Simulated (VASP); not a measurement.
# MgF2 (P4_2/mnm) in VASP: further runs

MgF2 is run at these levels: PBE; tasks: single point, relaxation of cell and atoms.

Program: VASP 6.6.1. These are calculated values, not measurements. Logs are shortened: lines on timing, memory, paths and dates and some standing lists are left out, and cuts for length are marked.

## Step 1: The cell of the first run

The structure is tetragonal, space group P4_2/mnm (No. 136). Conventional cell: a = 4.628 Å, b = 4.628 Å, c = 3.059 Å, α = 90.00°, β = 90.00°, γ = 90.00°. Within 2.6 Å of Mg (site symmetry mmm) lie 6 F at 1.98 to 2.00 Å. Within 2.6 Å of F (site symmetry m2m) lie 3 Mg at 1.98 to 2.00 Å and 1 F at 2.58 Å.

## Step 2: Single point, PBE (10.92 Å³/atom)

The input, INCAR:

```
SYSTEM = MgF2
ALGO = Normal
EDIFF = 1E-6
ENCUT = 840
GGA = PE
GGA_COMPAT = .False.
ISIF = 2
ISMEAR = 0
LASPH = .True.
LCHARG = .True.
LELF = .True.
LREAL = .False.
LVHAR = .True.
LWAVE = .False.
NBANDS = 33
NELM = 120
PREC = Accurate
SIGMA = 0.05
```

The input, KPOINTS:

```
k-points
0
Gamma
  6 6 10
  0 0 0
```

The input, POSCAR:

```
MgF2
1.0
    4.6282104075      0.0000000000      0.0000000000
    0.0000000000      4.6282104075      0.0000000000
    0.0000000000      0.0000000000      3.0590463488
Mg F
2 4
Direct
    0.0000000000      0.0000000000      0.0000000000
    0.5000000000      0.5000000000      0.5000000000
    0.3028077832      0.3028077832      0.0000000000
    0.1971922168      0.8028077832      0.5000000000
    0.6971922168      0.6971922168      0.0000000000
    0.8028077832      0.1971922168      0.5000000000
```

Potentials or basis: VASP PAW PBE potentials, release 64 (Mg_sv, F).

On the command line:

```sh
> cat potpaw_PBE.64/Mg_sv/POTCAR potpaw_PBE.64/F/POTCAR > POTCAR
> mpirun -np 1 vasp_std > vasp.out
```

OUTCAR:

```text
SYSTEM = MgF2
   EDIFF = 1E-6
   ENCUT = 840
   GGA = PE
   ISIF = 2
   ISMEAR = 0
   LASPH = .True.
   LREAL = .False.
   NELM = 120
   PREC = Accurate

 ion  position               nearest neighbor table
   1  0.000  0.000  0.000-   3 1.98   5 1.98   4 2.00   6 2.00   4 2.00   6 2.00
   2  0.500  0.500  0.500-   4 1.98   6 1.98   5 2.00   3 2.00   3 2.00   5 2.00
   3  0.303  0.303  0.000-   1 1.98   2 2.00   2 2.00
   4  0.197  0.803  0.500-   2 1.98   1 2.00   1 2.00
   5  0.697  0.697  0.000-   1 1.98   2 2.00   2 2.00
   6  0.803  0.197  0.500-   2 1.98   1 2.00   1 2.00

  LATTYP: Found a simple tetragonal cell.
 ALAT       =     4.6282104075
 C/A-ratio  =     0.6609566289

  Lattice vectors:

 A1 = (   4.6282104075,   0.0000000000,   0.0000000000)
 A2 = (   0.0000000000,   4.6282104075,   0.0000000000)
 A3 = (   0.0000000000,   0.0000000000,   3.0590463488)

Analysis of symmetry for initial positions (statically):
=====================================================================
 Subroutine PRICEL returns:
 Original cell was already a primitive cell.

 Routine SETGRP: Setting up the symmetry group for a
 simple tetragonal supercell.

 Subroutine GETGRP returns: Found 16 space group operations
 (whereof  8 operations were pure point group operations)
 out of a pool of 16 trial point group operations.

The static configuration has the point symmetry D_2h.
 The point group associated with its full space group is D_4h.

Analysis of symmetry for dynamics (positions and initial velocities):
=====================================================================
 Subroutine PRICEL returns:
 Original cell was already a primitive cell.

 Routine SETGRP: Setting up the symmetry group for a
 simple tetragonal supercell.

 Subroutine GETGRP returns: Found 16 space group operations
 (whereof  8 operations were pure point group operations)
 out of a pool of 16 trial point group operations.

The dynamic configuration has the point symmetry D_2h.
 The point group associated with its full space group is D_4h.

 Subroutine INISYM returns: Found 16 space group operations
 (whereof  8 operations are pure point group operations),
 and found     1 'primitive' translations

----------------------------------------------------------------------------------------

                                     Primitive cell

  volume of cell :      65.5258

  direct lattice vectors                    reciprocal lattice vectors
     4.628210408  0.000000000  0.000000000     0.216066236  0.000000000  0.000000000
     0.000000000  4.628210408  0.000000000     0.000000000  0.216066236  0.000000000
     0.000000000  0.000000000  3.059046349     0.000000000  0.000000000  0.326899264

  length of vectors
     4.628210408  4.628210408  3.059046349     0.216066236  0.216066236  0.326899264

  position of ions in fractional coordinates (direct lattice)
     0.000000000  0.000000000  0.000000000
     0.500000000  0.500000000  0.500000000
     0.302807783  0.302807783  0.000000000
     0.197192217  0.802807783  0.500000000
     0.697192217  0.697192217  0.000000000
     0.802807783  0.197192217  0.500000000

  ion indices of the primitive-cell ions
   primitive index   ion index
                 1           1
                 2           2
                 3           3
                 4           4
                 5           5
                 6           6

----------------------------------------------------------------------------------------

 KPOINTS: k-points

Automatic generation of k-mesh.
 Grid dimensions read from file:
 generate k-points for:    6    6   10

 Generating k-lattice:

  Cartesian coordinates                     Fractional coordinates (reciprocal lattice)
     0.036011039  0.000000000  0.000000000     0.166666667  0.000000000  0.000000000
     0.000000000  0.036011039  0.000000000     0.000000000  0.166666667  0.000000000
     0.000000000  0.000000000  0.032689926     0.000000000  0.000000000  0.100000000

  Length of vectors
     0.036011039  0.036011039  0.032689926

  Shift w.r.t. Gamma in fractional coordinates (k-lattice)
     0.000000000  0.000000000  0.000000000

 Subroutine IBZKPT returns following result:
 ===========================================

 Found     60 irreducible k-points:

 Following reciprocal coordinates:
            Coordinates               Weight
  0.000000  0.000000  0.000000      1.000000
  0.166667  0.000000  0.000000      4.000000
  0.333333  0.000000  0.000000      4.000000
  0.500000  0.000000  0.000000      2.000000
  0.166667  0.166667  0.000000      4.000000
  0.333333  0.166667  0.000000      8.000000
[... 16 lines left out ...]
  0.333333  0.000000  0.200000      8.000000
  0.500000  0.000000  0.200000      4.000000
 [... further k-points ...]
   k-points           NKPTS =     60   k-points in BZ     NKDIM =     60   number of bands    NBANDS=     33
   number of dos      NEDOS =    301   number of ions     NIONS =      6
   total plane-waves  NPLWV =  69120
   dimension x,y,z NGX =    48 NGY =   48 NGZ =   30
   dimension x,y,z NGXF=    96 NGYF=   96 NGZF=   60
   ions per type =               2   4
   NGX,Y,Z   is equivalent  to a cutoff of  17.24, 17.24, 16.30 a.u.
   NGXF,Y,Z  is equivalent  to a cutoff of  34.48, 34.48, 32.61 a.u.
 SYSTEM =  MgF2
   PREC   = accura    normal or accurate (medium, high low for compatibility)
   ISTART =      0    job   : 0-new  1-cont  2-samecut
   ICHARG =      2    charge: 1-file 2-atom 10-const
   ISPIN  =      1    spin polarized calculation?
   LNONCOLLINEAR =      F non collinear calculations
   LSORBIT =      F    spin-orbit coupling
   LASPH  =      T    aspherical Exc in radial PAW
   ENCUT  =  840.0 eV  61.74 Ry    7.86 a.u.  10.94 10.94  7.23*2*pi/ulx,y,z
   NELM   =    120;   NELMIN=  2; NELMDL= -5     # of ELM steps
   EDIFF  = 0.1E-05   stopping-criterion for ELM
   LREAL  =      F    real-space projection
   EDIFFG = 0.1E-04   stopping-criterion for IOM
   NSW    =      0    number of steps for IOM
   IBRION =     -1    ionic relax: 0-MD 1-quasi-New 2-CG
   NFREE  =      0    steps in history (QN), initial steepest desc. (CG)
   ISIF   =      2    stress and relaxation
   ISYM   =      2    0-nonsym 1-usesym 2-fastsym
   POTIM  = 0.5000    time-step for ionic-motion
   TEBEG  =    0.0;   TEEND  =   0.0 temperature during run
   PSTRESS=    0.0 pullay stress
   NELECT =      48.0000    total number of electrons
   NUPDOWN=      -1.0000    fix difference up-down
   EMIN   =  10.00;   EMAX   =-10.00  energy-range for DOS
   EFERMI =   0.00;   METHOD = LEGACY
   ISMEAR =     0;   SIGMA  =   0.05  broadening in eV -4-tet -1-fermi 0-gaus
   EFERMI_NEDOS =   21; number of points for ismear=-14 and -15
   IALGO  =     38    algorithm
   IMIX   =      4    mixing-type and parameters
     AMIX     =   0.40;   BMIX     =  1.00
     AMIX_MAG =   1.60;   BMIX_MAG =  1.00
  volume/ion in A,a.u.               =      10.92        73.70
  Fermi-wavevector in a.u.,A,eV,Ry     =   1.475767  2.788795 29.631973  2.177889
  Thomas-Fermi vector in A             =   2.590376
   LORBIT       =      0    0 simple, 1 ext, 2 COOP (PROOUT), +10 PAW based schemes
   GGA     = PE    functional components
   LHFCALC =     F    Hartree Fock is set to
   AEXX    =    0.0000 exact exchange contribution
   IVDW    =     0    specifies the selected vdW correction
   LEPSILON=     F    determine dielectric tensor
   LRPA    =     F    only Hartree local field effects (RPA)
 non-spin polarized calculation
 Gauss-broadening in eV      SIGMA  =   0.05
  energy-cutoff  :      840.00
  volume of cell :       65.53
 maximum number of plane-waves:      3652
 NGX is ok and might be reduce to    48

 number of electron      48.0000012 magnetization

 Free energy of the ion-electron system (eV)
  ---------------------------------------------------
  ext. energy  EPLUGINS =         0.00000000
  ---------------------------------------------------
  free energy    TOTEN  =       -31.45231520 eV

  energy without entropy =      -31.45231520  energy(sigma->0) =      -31.45231520

 E-fermi :  -1.1643     XC(G=0):  -9.8882

 val. band max:       -1.3901818227   @ k =   0.0000   0.0000   0.0000
 cond. band min:       5.6978668869   @ k =   0.0000   0.0000   0.0000
 fundamental gap:      7.0880487096
 Fermi energy:        -1.1642903208

 k-point     1 :       0.0000    0.0000    0.0000
  band No.  band energies     occupation
      1     -72.2002      2.00000
      2     -72.1988      2.00000
      3     -38.9818      2.00000
      4     -38.9818      2.00000
      5     -38.9549      2.00000
      6     -38.9549      2.00000
[... 25 lines left out ...]
     32      17.1247      0.00000
     33      17.1247      0.00000

 k-point     2 :       0.1667    0.0000    0.0000
  band No.  band energies     occupation
      1     -72.2000      2.00000
      2     -72.1989      2.00000
      3     -38.9812      2.00000
      4     -38.9811      2.00000
      5     -38.9556      2.00000
      6     -38.9556      2.00000
[... 25 lines left out ...]
     32      16.8588      0.00000
     33      17.2375      0.00000

 k-point     3 :       0.3333    0.0000    0.0000
  band No.  band energies     occupation
      1     -72.1997      2.00000
      2     -72.1992      2.00000
      3     -38.9797      2.00000
      4     -38.9796      2.00000
      5     -38.9572      2.00000
      6     -38.9571      2.00000
[... 25 lines left out ...]
     32      16.5234      0.00000
     33      17.0310      0.00000

 k-point     4 :       0.5000    0.0000    0.0000
  band No.  band energies     occupation
      1     -72.1995      2.00000
      2     -72.1995      2.00000
      3     -38.9788      2.00000
      4     -38.9788      2.00000
      5     -38.9581      2.00000
      6     -38.9581      2.00000
[... 673 lines left out ...]
     32      16.5265      0.00000
     33      16.6563      0.00000

 k-point    23 :       0.3333    0.0000    0.2000
  band No.  band energies     occupation
      1     -72.1989      2.00000
      2     -72.1986      2.00000
      3     -38.9764      2.00000
      4     -38.9760      2.00000
      5     -38.9669      2.00000
      6     -38.9663      2.00000
[... 25 lines left out ...]
     32      15.8290      0.00000
     33      15.9191      0.00000

 k-point    24 :       0.5000    0.0000    0.2000
  band No.  band energies     occupation
      1     -72.1988      2.00000
      2     -72.1988      2.00000
      3     -38.9756      2.00000
      4     -38.9756      2.00000
      5     -38.9672      2.00000
      6     -38.9672      2.00000
[... 25 lines left out ...]
     32      15.2216      0.00000
     33      16.5342      0.00000

 [... further k-points ...]

------------------------ aborting loop because EDIFF is reached ----------------------------------------

  FORCE on cell =-STRESS in cart. coord.  units (eV):
  Direction    XX          YY          ZZ          XY          YZ          ZX
  --------------------------------------------------------------------------------------
  -------------------------------------------------------------------------------------
  Total        1.6576489      1.6576489      1.7283780      0.0000000      0.0000000      0.0000000
  in kB       40.5313339     40.5313339     42.2607378      0.0000000      0.0000000      0.0000000
  external PRESSURE =      41.1078019 kB  Pullay stress =       0.0000000 kB

 VOLUME and BASIS-vectors are now :
 -----------------------------------------------------------------------------
  energy-cutoff  :      840.00
  volume of cell :       65.53
      direct lattice vectors                 reciprocal lattice vectors
     4.628210408  0.000000000  0.000000000     0.216066236  0.000000000  0.000000000
     0.000000000  4.628210408  0.000000000     0.000000000  0.216066236  0.000000000
     0.000000000  0.000000000  3.059046349     0.000000000  0.000000000  0.326899264

 POSITION                                       TOTAL-FORCE (eV/Angst)
 -----------------------------------------------------------------------------------
      0.00000      0.00000      0.00000         0.000000      0.000000     -0.000000
      2.31411      2.31411      1.52952         0.000000      0.000000     -0.000000
      1.40146      1.40146      0.00000        -0.005955     -0.005955     -0.000000
      0.91265      3.71556      1.52952         0.005955     -0.005955     -0.000000
      3.22675      3.22675      0.00000         0.005955      0.005955      0.000000
      3.71556      0.91265      1.52952        -0.005955      0.005955      0.000000
 -----------------------------------------------------------------------------------
    total drift:                               -0.000000      0.000000     -0.000000

  FREE ENERGIE OF THE ION-ELECTRON SYSTEM (eV)
  ---------------------------------------------------
  free  energy   TOTEN  =       -31.4523152015 eV

  energy  without entropy=      -31.4523152015  energy(sigma->0) =      -31.45231520
```

Run time: 3.7 min. Hardware: 1 thread of AMD EPYC 7R43 (Zen 3), shared host; peak memory 0.32 GiB.

Results:

```yaml
Free_energy: -31.4523 eV
Pressure: 4.1 GPa
Largest_force: 0.008 eV/Å
Band_gap_on_the_k_mesh: 7.09 eV
```

Forces in eV/Å, atoms in the order of the input:
```
Mg   0.000  0.000  0.000
Mg   0.000  0.000  0.000
F   -0.006 -0.006  0.000
F    0.006 -0.006  0.000
F    0.006  0.006  0.000
F   -0.006  0.006  0.000
```

Levels at points of the mesh, in eV from the valence-band top:
| k point | band 20 | band 21 | band 22 | band 23 | band 24 | band 25 | band 26 | band 27 | band 28 | band 29 |
| --- | --- | --- | --- | --- | --- | --- | --- | --- | --- | --- |
| (0.00, 0.00, 0.00) | -1.22 | -0.72 | -0.32 | -0.32 | 0.00 | 7.09 | 12.24 | 12.24 | 13.73 | 14.45 |
| (0.50, 0.00, 0.00) | -1.37 | -0.97 | -0.97 | -0.37 | -0.37 | 9.49 | 9.49 | 13.50 | 13.50 | 15.54 |
| (0.50, 0.50, 0.00) | -1.27 | -0.95 | -0.95 | -0.77 | -0.77 | 11.20 | 11.20 | 11.29 | 11.29 | 17.43 |
| (0.00, 0.00, 0.50) | -1.42 | -1.14 | -1.14 | -0.84 | -0.84 | 11.82 | 11.82 | 14.94 | 14.94 | 15.45 |
| (0.50, 0.00, 0.50) | -1.35 | -0.73 | -0.73 | -0.66 | -0.66 | 12.73 | 12.73 | 13.44 | 13.44 | 15.82 |
| (0.50, 0.50, 0.50) | -1.39 | -0.60 | -0.60 | -0.47 | -0.47 | 13.29 | 13.29 | 13.32 | 13.32 | 14.60 |

Caveat: the cell stands under pressure.

[end of part 1 of 2]
